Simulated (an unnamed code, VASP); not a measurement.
# ZrAl3B3N in VASP and in the unnamed code

```xyz
8
Lattice="4.8634 0.0000 0.0000 0.0000 4.8634 0.0000 0.0000 0.0000 4.8634" Properties=species:S:1:pos:R:3 pbc="T T T"
Zr    0.0000    0.0000    0.0000
Al    0.0000    2.4317    2.4317
Al    2.4317    0.0000    2.4317
Al    2.4317    2.4317    0.0000
B     2.4317    0.0000    0.0000
B     0.0000    2.4317    0.0000
B     0.0000    0.0000    2.4317
N     2.4317    2.4317    2.4317
```

Alike in both runs: task relaxation of cell and atoms; functional PBE; k mesh 3 × 3 × 3; occupations gaussian, width 0.15 eV; no spin polarisation.

|  | VASP | unnamed code |
| --- | --- | --- |
| version | VASP 6.6.1 | unnamed code |
| potentials or method | VASP PAW PBE potentials, release 64 (Zr_sv, Al, B, N), cutoff 600 eV | scalar-relativistic, plane waves, PAW |
| valence electrons in the cell | 35 | 35 |

```tsv
	VASP	unnamed code	unnamed code less VASP
gap on the k mesh at the Fermi level, each at its own relaxed structure (eV)	none	none	-
relaxed volume (Å³/atom)	11.77	11.80	+0.029
relaxed length of the cell vector where the two differ most in proportion (Å)	4.549	4.553	+0.0038
```

A gap of «none» marks a metal or a gap that the smearing closes.

The k mesh is coarse, so the values compare programs but aren't converged. Noted on VASP's run: the volume moved by over 15 %.

Run times:

|  | VASP | unnamed code |
| --- | --- | --- |
| wall time | not given | 16 s |
| run on | 1 core | 1 thread |
| processor | Intel Xeon 8259CL | Intel Xeon at 2.5 GHz (Skylake/Cascade Lake) |
| launch command | `mpirun -np 1 vasp_std > vasp.out` | `dft run input.yaml --threads 1 --pin off --max-ram 2560MiB --backend cpu --events-out ev --progress --plain --runs-dir out` |

Each run was timed once on a host shared with other jobs, which can slow it. The unnamed code's time covers its whole relaxation, of 5 steps. The unnamed code was a development build. These times show the scale of the cost.
